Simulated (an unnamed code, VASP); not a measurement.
## CsH: VASP beside the unnamed code

```
Cs H
1.0
     0.00000    3.52978    3.52978
     3.52978    0.00000    3.52978
     3.52978    3.52978    0.00000
Cs H
1 1
Direct
  0.00000 0.00000 0.00000
  0.25000 0.25000 0.25000
```

Alike in both runs: task single point; functional PBE; k mesh 6 × 6 × 6; no spin polarisation.

|  | VASP | unnamed code |
| --- | --- | --- |
| version | VASP 6.6.1 | unnamed code |
| potentials or method | VASP PAW PBE potentials, release 64 (Cs_sv, H) | plane waves, PAW |
| plane-wave cutoff (eV) | 500 | 420 |
| occupations | gaussian, width 0.01 eV | fixed |
| valence electrons in the cell | 10 | 10 |

|  | VASP | unnamed code | unnamed code less VASP |
| --- | --- | --- | --- |
| gap on the k mesh at the Fermi level (eV) | 2.89 | 2.90 | +0.002 |
| pressure (GPa) | -0.2 | -0.2 | +0.01 |

Neither program's run includes spin-orbit coupling.

Cost of the runs:

- unnamed code: 0.8 s of wall time on 2 threads of an Arm Neoverse V2, started by `dft run input.yaml --threads 2 --pin off --max-ram 2764MiB --backend cpu --events-out ev --progress --plain --runs-dir out`.

Each time is that of a single run on a host shared with other jobs, which can slow it. A run may also have computed things that aren't shown. The unnamed code was a development build.
